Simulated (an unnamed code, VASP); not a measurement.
## ZrTi3C4 in VASP and in the unnamed code

```xyz
8
Lattice="3.1468 0.0000 0.0000 0.0000 4.4418 0.0000 0.0000 0.0000 6.2667" Properties=species:S:1:pos:R:3 pbc="T T T"
Zr    1.5734    2.2209    3.1333
Ti    0.0000    0.0000    1.5283
Ti    0.0000    0.0000    4.7384
Ti    1.5734    2.2209    0.0000
C     0.0000    2.2209    4.7802
C     1.5734    0.0000    0.0000
C     0.0000    2.2209    1.4865
C     1.5734    0.0000    3.1333
```

Alike in both runs: functional PBE; k mesh 6 × 4 × 4; occupations gaussian, width 0.1 eV; no spin polarisation.

The unnamed code relaxed the structure, and its values are those at the end. VASP's run is a single point on that final structure, the one shown.

|  | VASP | unnamed code |
| --- | --- | --- |
| version | VASP 6.6.1 | unnamed code |
| potentials or method | VASP PAW PBE potentials, release 64 (Zr_sv, Ti_sv, C) | scalar-relativistic, plane waves, PAW |
| plane-wave cutoff (eV) | 520 | 420 |
| valence electrons in the cell | 64 | 64 |

VASP gave:

* gap on the k mesh at the Fermi level (eV): none
* pressure (GPa): 0.1

Question: Estimate the unnamed code's values.

Answer: gap on the k mesh at the Fermi level (eV): none; pressure (GPa): -0.2.

A gap of «none» marks a metal or a gap that the smearing closes.

Time and hardware:

- unnamed code: 75 s of wall time on 1 thread of an Arm Neoverse V1, started by `dft run input.yaml --threads 1 --pin off --max-ram 2560MiB --backend cpu --events-out ev --progress --plain --runs-dir out`.

Each run was timed once on a shared host, so it is rough. The unnamed code's time covers its whole relaxation, of 7 steps. The unnamed code was a development build. These times show the scale of the cost.
